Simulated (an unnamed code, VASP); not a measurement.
# Two plane-wave programs on MgZnTe2

```
Mg Zn Te
1.0
     2.21888    1.28107    7.30485
    -2.21888    1.28107    7.30485
     0.00000   -2.56214    7.30485
Mg Zn Te
1 1 2
Direct
  0.99952 0.99952 0.99952
  0.49993 0.49993 0.49993
  0.37896 0.37896 0.37896
  0.87159 0.87159 0.87159
```

Alike in both runs: task single point; functional PBE; k mesh 4 × 4 × 4; occupations gaussian, width 0.001 eV; no spin polarisation.

```csv
,VASP,unnamed code
version,VASP 6.6.1,unnamed code
potentials or method,"VASP PAW PBE potentials, release 64 (Mg, Zn, Te)",plane waves
plane-wave cutoff (eV),600,420
valence electrons in the cell,26,54
```

```tsv
	VASP	unnamed code	unnamed code less VASP
gap on the k mesh at the Fermi level (eV)	1.34	1.34	+0.005
pressure (GPa)	1.2	1.2	-0.03
traceless stress, the component that is largest in VASP (GPa)	-0.21	-0.21	+0.003
rms of the force components (eV/Å)	0.024	0.020	-0.0040
```

Atom by atom the forces differ by 0.004 eV/Å (rms over components). VASP's potentials hold 26 valence electrons a cell and the unnamed code's 54, so a difference there can come from the potentials and not from the codes.

Neither program's run includes spin-orbit coupling.

Time and hardware:

|  | VASP | unnamed code |
| --- | --- | --- |
| wall time | not given | 2.7 s |
| run on | 1 core | 4 threads |
| processor | Intel Xeon 8259CL | Arm Neoverse N1 |
| launch command | `mpirun -np 1 vasp_std > vasp.out` | `dft run input.yaml --threads 4 --pin off --max-ram 3686MiB --backend cpu --events-out ev --progress --plain --runs-dir out` |

Each run was timed once on a shared host, so it is rough. A time includes anything else that the run computed. The unnamed code was a development build.
